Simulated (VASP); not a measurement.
# Be6S (P1) in VASP: relaxation of cell and atoms with PBE

Aim: the relaxation of cell and atoms of Be6S with PBE.

Program: VASP 6.6.1. These are calculated values, not measurements. Logs are shortened: lines on timing, memory, paths and dates and some standing lists are left out, and cuts for length are marked.

### Step 1. The cell of the first run

The typed cell holds 7 atoms: a = 3.807 Å, b = 3.877 Å, c = 6.031 Å, α = 89.44°, β = 90.12°, γ = 118.37°.

### Step 2. Relaxation of cell and atoms, PBE

File INCAR:

```
SYSTEM = Be6S
PREC = Accurate
ENCUT = 600
EDIFF = 1E-7
ISMEAR = 0
SIGMA = 0.2
LREAL = .FALSE.
LASPH = .TRUE.
NELM = 80
ALGO = Normal
ISIF = 3
LWAVE = .FALSE.
LCHARG = .FALSE.
GGA = PE
IBRION = 2
NSW = 80
EDIFFG = -0.025
```

File KPOINTS:

```
regular mesh
0
G
  6 6 4
  0 0 0
```

File POSCAR:

```
Be6S
1.0
    3.8067434495      0.0348009131     -0.0043209174
   -1.8732332499      3.3939002959      0.0192977818
   -0.0064349070      0.0294699002      6.0307355792
Be S
6 1
Direct
    0.0296632493      0.0300005607      0.6648035543
    0.6552784047      0.6269497844      0.2885314063
   -0.0380224138      0.3457421582      0.2948272090
    0.3707255921      0.9870295052      0.3174957204
    0.6057176737      0.3036438607      0.5748879821
    0.3610053699      0.7035263489      0.5793899632
    0.0156321241      1.0031077817      0.0400641647
```

Potentials or basis: VASP PAW PBE potentials, release 64 (Be, S).

Run with:

```sh
> cat potpaw_PBE.64/Be/POTCAR potpaw_PBE.64/S/POTCAR > POTCAR
> mpirun -np 1 vasp_std > vasp.out
```

OUTCAR:

```text
SYSTEM = Be6S
   PREC = Accurate
   ENCUT = 600
   EDIFF = 1E-7
   ISMEAR = 0
   LREAL = .FALSE.
   LASPH = .TRUE.
   NELM = 80
   ISIF = 3
   GGA = PE
   IBRION = 2
   NSW = 80
   EDIFFG = -0.025

 ion  position               nearest neighbor table
   1  0.030  0.030  0.665-   5 2.00   6 2.23   7 2.26   6 2.30   6 2.35   5 2.37
   2  0.655  0.627  0.289-   3 1.94   7 2.08   5 2.08   4 2.14   6 2.18   4 2.19   3 2.33
   3  0.962  0.346  0.295-   2 1.94   4 2.01   7 2.11   5 2.12   4 2.22   6 2.28   2 2.33
   4  0.371  0.987  0.317-   6 1.91   5 1.92   3 2.01   2 2.14   7 2.17   2 2.19   3 2.22
   5  0.606  0.304  0.575-   4 1.92   1 2.00   6 2.05   2 2.08   3 2.12   6 2.16   1 2.37
   6  0.361  0.704  0.579-   4 1.91   5 2.05   5 2.16   2 2.18   1 2.23   3 2.28   1 2.30   1 2.35

   7  0.016  0.003  0.040-   2 2.08   3 2.11   4 2.17   1 2.26

  LATTYP: Found a triclinic cell.
 ALAT       =     3.8765879884
 B/A-ratio  =     0.9820246524
 C/A-ratio  =     1.5557007951
 COS(alpha) =     0.0021572963
 COS(beta)  =     0.0097716798
 COS(gamma) =     0.4751988756

  Lattice vectors:

 A1 = (  -1.8732332499,   3.3939002959,   0.0192977818)
 A2 = (  -3.8067434495,  -0.0348009131,   0.0043209174)
 A3 = (  -0.0064349070,   0.0294699002,   6.0307355792)

Analysis of symmetry for initial positions (statically):
=====================================================================
 Subroutine PRICEL returns:
 Original cell was already a primitive cell.

 Routine SETGRP: Setting up the symmetry group for a
 triclinic supercell.

 Subroutine GETGRP returns: Found  1 space group operations
 (whereof  1 operations were pure point group operations)
 out of a pool of  2 trial point group operations.

The static configuration has the point symmetry C_1 .

Analysis of symmetry for dynamics (positions and initial velocities):
=====================================================================
 Subroutine PRICEL returns:
 Original cell was already a primitive cell.

 Routine SETGRP: Setting up the symmetry group for a
 triclinic supercell.

 Subroutine GETGRP returns: Found  1 space group operations
 (whereof  1 operations were pure point group operations)
 out of a pool of  2 trial point group operations.

The dynamic configuration has the point symmetry C_1 .

 Subroutine INISYM returns: Found  1 space group operations
 (whereof  1 operations are pure point group operations),
 and found     1 'primitive' translations

----------------------------------------------------------------------------------------

                                     Primitive cell

  volume of cell :      78.3065

  direct lattice vectors                    reciprocal lattice vectors
     3.806743449  0.034800913 -0.004320917     0.261372386  0.144264599 -0.000426077
    -1.873233250  3.393900296  0.019297782    -0.002681802  0.293174217 -0.001435492
    -0.006434907  0.029469900  6.030735579     0.000195850 -0.000834767  0.165821540

  length of vectors
     3.806904972  3.876587988  6.030811016     0.298543097  0.293189996  0.165823757

  position of ions in fractional coordinates (direct lattice)
     0.029663249  0.030000561  0.664803554
     0.655278405  0.626949784  0.288531406
     0.961977586  0.345742158  0.294827209
     0.370725592  0.987029505  0.317495720
     0.605717674  0.303643861  0.574887982
     0.361005370  0.703526349  0.579389963
     0.015632124  0.003107782  0.040064165

  ion indices of the primitive-cell ions
   primitive index   ion index
                 1           1
                 2           2
                 3           3
                 4           4
                 5           5
                 6           6
                 7           7

----------------------------------------------------------------------------------------

 KPOINTS: regular mesh

Automatic generation of k-mesh.
 Grid dimensions read from file:
 generate k-points for:    6    6    4

 Generating k-lattice:

  Cartesian coordinates                     Fractional coordinates (reciprocal lattice)
     0.043562064  0.024044100 -0.000071013     0.166666667 -0.000000000  0.000000000
    -0.000446967  0.048862369 -0.000239249    -0.000000000  0.166666667 -0.000000000
     0.000048963 -0.000208692  0.041455385     0.000000000  0.000000000  0.250000000

  Length of vectors
     0.049757183  0.048864999  0.041455939

  Shift w.r.t. Gamma in fractional coordinates (k-lattice)
     0.000000000  0.000000000  0.000000000

 Subroutine IBZKPT returns following result:
 ===========================================

 Found     76 irreducible k-points:

 Following reciprocal coordinates:
            Coordinates               Weight
  0.000000  0.000000  0.000000      1.000000
  0.166667 -0.000000 -0.000000      2.000000
  0.333333 -0.000000 -0.000000      2.000000
  0.500000 -0.000000 -0.000000      1.000000
  0.000000  0.166667 -0.000000      2.000000
  0.166667  0.166667 -0.000000      2.000000
[... 16 lines left out ...]
  0.333333 -0.000000  0.250000      2.000000
  0.500000 -0.000000  0.250000      2.000000
 [... further k-points ...]
   k-points           NKPTS =     76   k-points in BZ     NKDIM =     76   number of bands    NBANDS=     13
   number of dos      NEDOS =    301   number of ions     NIONS =      7
   total plane-waves  NPLWV =  46080
   dimension x,y,z NGX =    30 NGY =   32 NGZ =   48
   dimension x,y,z NGXF=    60 NGYF=   64 NGZF=   96
   ions per type =               6   1
   NGX,Y,Z   is equivalent  to a cutoff of  13.10, 13.72, 13.23 a.u.
   NGXF,Y,Z  is equivalent  to a cutoff of  26.20, 27.45, 26.46 a.u.
 SYSTEM =  Be6S
   PREC   = accura    normal or accurate (medium, high low for compatibility)
   ISTART =      0    job   : 0-new  1-cont  2-samecut
   ICHARG =      2    charge: 1-file 2-atom 10-const
   ISPIN  =      1    spin polarized calculation?
   LNONCOLLINEAR =      F non collinear calculations
   LSORBIT =      F    spin-orbit coupling
   LASPH  =      T    aspherical Exc in radial PAW
   ENCUT  =  600.0 eV  44.10 Ry    6.64 a.u.   7.60  7.74 12.05*2*pi/ulx,y,z
   NELM   =     80;   NELMIN=  2; NELMDL= -5     # of ELM steps
   EDIFF  = 0.1E-06   stopping-criterion for ELM
   LREAL  =      F    real-space projection
   EDIFFG = -.3E-01   stopping-criterion for IOM
   NSW    =     80    number of steps for IOM
   IBRION =      2    ionic relax: 0-MD 1-quasi-New 2-CG
   NFREE  =      1    steps in history (QN), initial steepest desc. (CG)
   ISIF   =      3    stress and relaxation
   ISYM   =      2    0-nonsym 1-usesym 2-fastsym
   POTIM  = 0.5000    time-step for ionic-motion
   TEBEG  =    0.0;   TEEND  =   0.0 temperature during run
   PSTRESS=    0.0 pullay stress
   NELECT =      18.0000    total number of electrons
   NUPDOWN=      -1.0000    fix difference up-down
   EMIN   =  10.00;   EMAX   =-10.00  energy-range for DOS
   EFERMI =   0.00;   METHOD = LEGACY
   ISMEAR =     0;   SIGMA  =   0.20  broadening in eV -4-tet -1-fermi 0-gaus
   EFERMI_NEDOS =   21; number of points for ismear=-14 and -15
   IALGO  =     38    algorithm
   IMIX   =      4    mixing-type and parameters
     AMIX     =   0.40;   BMIX     =  1.00
     AMIX_MAG =   1.60;   BMIX_MAG =  1.00
  volume/ion in A,a.u.               =      11.19        75.49
  Fermi-wavevector in a.u.,A,eV,Ry     =   1.002843  1.895099 13.683310  1.005695
  Thomas-Fermi vector in A             =   2.135357
   LORBIT       =      0    0 simple, 1 ext, 2 COOP (PROOUT), +10 PAW based schemes
   GGA     = PE    functional components
   LHFCALC =     F    Hartree Fock is set to
   AEXX    =    0.0000 exact exchange contribution
   IVDW    =     0    specifies the selected vdW correction
   LEPSILON=     F    determine dielectric tensor
   LRPA    =     F    only Hartree local field effects (RPA)
 conjugate gradient relaxation of ions
 non-spin polarized calculation
 Gauss-broadening in eV      SIGMA  =   0.20
  energy-cutoff  :      600.00
  volume of cell :       78.31
 maximum number of plane-waves:      2633
   NGX = 15   NGY = 15   NGZ = 25

--------------------------------------- Ionic step        1  -------------------------------------------

 number of electron      18.0000000 magnetization

 Free energy of the ion-electron system (eV)
  ---------------------------------------------------
  ext. energy  EPLUGINS =         0.00000000
  ---------------------------------------------------
  free energy    TOTEN  =       -25.26124875 eV

  energy without entropy =      -25.25150391  energy(sigma->0) =      -25.25637633

------------------------ aborting loop because EDIFF is reached ----------------------------------------

  FORCE on cell =-STRESS in cart. coord.  units (eV):
  Direction    XX          YY          ZZ          XY          YZ          ZX
  --------------------------------------------------------------------------------------
  -------------------------------------------------------------------------------------
  Total        3.5905003      1.5693652     -0.6632583     -1.4725889     -1.0447745      0.6040087
  in kB       73.4628806     32.1097567    -13.5704939    -30.1296798    -21.3764486     12.3582278
  external PRESSURE =      30.6673812 kB  Pullay stress =       0.0000000 kB
[... 104 lines left out ...]
  FREE ENERGIE OF THE ION-ELECTRON SYSTEM (eV)
  ---------------------------------------------------
  free  energy   TOTEN  =       -25.9674437186 eV

  energy  without entropy=      -25.9611169906  energy(sigma->0) =      -25.96428035

[... ionic steps 4 to 15 ...]

--------------------------------------- Ionic step       16  -------------------------------------------

 number of electron      18.0000000 magnetization

------------------------ aborting loop because EDIFF is reached ----------------------------------------
[... 77 lines left out ...]
--------------------------------------- Ionic step       18  -------------------------------------------

 number of electron      17.9999999 magnetization

 Free energy of the ion-electron system (eV)
  ---------------------------------------------------
  ext. energy  EPLUGINS =         0.00000000
  ---------------------------------------------------
  free energy    TOTEN  =       -26.05733318 eV

  energy without entropy =      -26.04904330  energy(sigma->0) =      -26.05318824

 E-fermi :   4.8658     XC(G=0):  -9.6249

 val. band max:        4.8486833747   @ k =   0.0000  -0.0000   0.5000
 cond. band min:       4.9459026514   @ k =   0.0000  -0.0000   0.2500
 fundamental gap:      0.0972192766
 Fermi energy:         4.8657660336

 k-point     1 :       0.0000    0.0000    0.0000
  band No.  band energies     occupation
      1      -9.7692      2.00000
      2      -3.8717      2.00000
      3      -1.9889      2.00000
      4       1.1032      2.00000
      5       1.1378      2.00000
      6       3.1192      2.00000
      7       3.9863      2.00000
      8       4.6883      1.79053
      9       5.0171      0.28467
     10       5.0367      0.22673
     11       5.8681      0.00000
     12       5.8726      0.00000
     13       8.0140      0.00000
[... 354 lines left out ...]
  band No.  band energies     occupation
      1      -9.2678      2.00000
      2      -2.6787      2.00000
      3      -2.2891      2.00000
      4      -0.4758      2.00000
      5      -0.2317      2.00000
      6       0.6346      2.00000
      7       2.1394      2.00000
      8       2.9238      2.00000
      9       3.2432      2.00000
     10       5.7215      0.00000
     11       7.9500      0.00000
     12       8.2281      0.00000
     13       9.0220      0.00000

 [... further k-points ...]
[... 5 lines left out ...]
  --------------------------------------------------------------------------------------
  -------------------------------------------------------------------------------------
  Total        0.0146920      0.0221677      0.0252507      0.0088332      0.0022213      0.0131427
  in kB        0.2989871      0.4511193      0.5138611      0.1797579      0.0452043      0.2674585
  external PRESSURE =       0.4213225 kB  Pullay stress =       0.0000000 kB
[... 22 lines left out ...]
  FREE ENERGIE OF THE ION-ELECTRON SYSTEM (eV)
  ---------------------------------------------------
  free  energy   TOTEN  =       -26.0573331844 eV

  energy  without entropy=      -26.0490432976  energy(sigma->0) =      -26.05318824

 reached required accuracy - stopping structural energy minimisation
```

Run time: 7.8 min. Hardware: 1 thread of Intel Xeon 6975P-C (Granite Rapids), shared host; peak memory 0.26 GiB.

Results:

- Free energy: -26.0573 eV
- Relaxed volume: 11.25 Å³/atom
- Relaxed cell: a = 3.930 Å, b = 3.933 Å, c = 5.894 Å, α = 89.93°, β = 90.11°, γ = 120.22°
- Space group after relaxing (to 0.1 Å): P31m (No. 157)
- Energy gained by relaxing: 113.7 meV/atom
- Ionic steps: 18
- Pressure after relaxing: 0.0 GPa
- Largest force after relaxing: 0.018 eV/Å
- Band gap on the k mesh: zero (bands 9 and 10 overlap by 0.20 eV)

Forces on the atoms (eV/Å):
```
Be  -0.003 -0.002 -0.012
Be   0.011  0.004  0.013
Be   0.003  0.000 -0.004
Be  -0.006  0.009  0.005
Be  -0.003 -0.003  0.004
Be  -0.004  0.004  0.001
S    0.002 -0.012 -0.008
```

The path:
```tsv
step	energy change (eV)	largest force (eV/Å)	pressure (GPa)	volume (Å³)
1	0.0000	2.4369	3.07	78.31
2	-0.6795	0.8422	-1.24	80.73
3	-0.7062	0.5829	-1.76	81.36
4	-0.7722	0.2617	-0.88	79.98
5	-0.7827	0.1499	-0.24	79.20
6	-0.7893	0.1075	0.09	78.84
7	-0.7907	0.1031	0.33	78.60
8	-0.7926	0.0615	-0.08	78.84
9	-0.7927	0.0709	-0.20	78.91
10	-0.7937	0.0399	-0.06	78.81
11	-0.7938	0.0571	0.01	78.76
12	-0.7944	0.0282	0.03	78.72
13	-0.7946	0.0442	0.06	78.68
14	-0.7951	0.0353	0.02	78.73
15	-0.7954	0.0430	-0.05	78.81
16	-0.7958	0.0261	-0.04	78.80
17	-0.7959	0.0304	-0.04	78.78
18	-0.7961	0.0178	0.04	78.73
```

Final structure:
```yaml
crystal:
  lattice:
    - [3.93015, -0.00766, -0.00455]
    - [-1.97313, 3.40235, 0.00311]
    - [-0.00449, 0.00042, 5.89444]
  atoms:
    - { symbol: Be, position: [0.00176, 0.00105, 0.65886] }
    - { symbol: Be, position: [0.63234, 0.63227, 0.29100] }
    - { symbol: Be, position: [0.99756, 0.36140, 0.29744] }
    - { symbol: Be, position: [0.36181, 0.99711, 0.29585] }
    - { symbol: Be, position: [0.66726, 0.33573, 0.58524] }
    - { symbol: Be, position: [0.33677, 0.66764, 0.58535] }
    - { symbol: S, position: [0.00250, 0.00482, 0.04626] }
```

Caveat: semilocal functionals underestimate gaps, and a narrow one can read as zero.

The gap in the log of VASP goes by the Fermi energy; the results here count the filled bands.